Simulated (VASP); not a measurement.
Set up this calculation in VASP 6.6.1, as the native input.

| Quantity | Value |
| --- | --- |
| Task | single point |
| Functional | PBE |
| Potentials or basis | VASP PAW PBE potentials, release 64 (Al, Ni) |
| Cutoff | 520 eV |
| k mesh | 12 × 12 × 12 |
| Occupations | fermi-dirac, width 0.03 eV |
| Spin | collinear spin, ferromagnetic start |
| Starting moments | [0.0, 1.5, 1.5, 1.5] μB |
| Dipole correction | no |
| Further INCAR settings | ALGO = Normal; EDIFF = 1e-07; NBANDS = 28 |

The structure of AlNi3 lies in POSCAR:

```
AlNi3
1.0
    3.5230547267      0.0000000000      0.0000000000
    0.0000000000      3.5230547267      0.0000000000
    0.0000000000      0.0000000000      3.5230547267
Al Ni
1 3
Direct
    0.0000000000      0.0000000000      0.0000000000
    0.0000000000      0.5000000000      0.5000000000
    0.5000000000      0.0000000000      0.5000000000
    0.5000000000      0.5000000000      0.0000000000
```

One way to write it, as run:

INCAR

```
ALGO = Normal
EDIFF = 1E-7
ENCUT = 520
GGA = PE
ISIF = 2
ISMEAR = -1
ISPIN = 2
LASPH = T
LCHARG = T
LELF = T
LMAXMIX = 4
LORBIT = 11
LREAL = F
LVHAR = T
LWAVE = F
MAGMOM = 0 1.5 1.5 1.5
NBANDS = 28
NELM = 150
PREC = Accurate
SIGMA = 0.03
```

KPOINTS

```
k-points
0
Gamma
  12 12 12
```

Potentials or basis: VASP PAW PBE potentials, release 64 (Al, Ni).

The run is started by

```console
$ cat potpaw_PBE.64/Al/POTCAR potpaw_PBE.64/Ni/POTCAR > POTCAR
$ mpirun -np 1 vasp_std > vasp.out
```

It gave:

The pressure is 7.3 GPa. The net moment is 0.70 μB per cell, the site moments are Al -0.01; Ni +0.25 μB and the valence electrons inside the program's atomic spheres are Al 0.82; Ni 9.45.

Caveat: the cell stands under pressure.

Run time: 2.3 min on 1 thread of Intel Xeon 8481C, with other jobs on the host, peak memory 0.28 GiB.
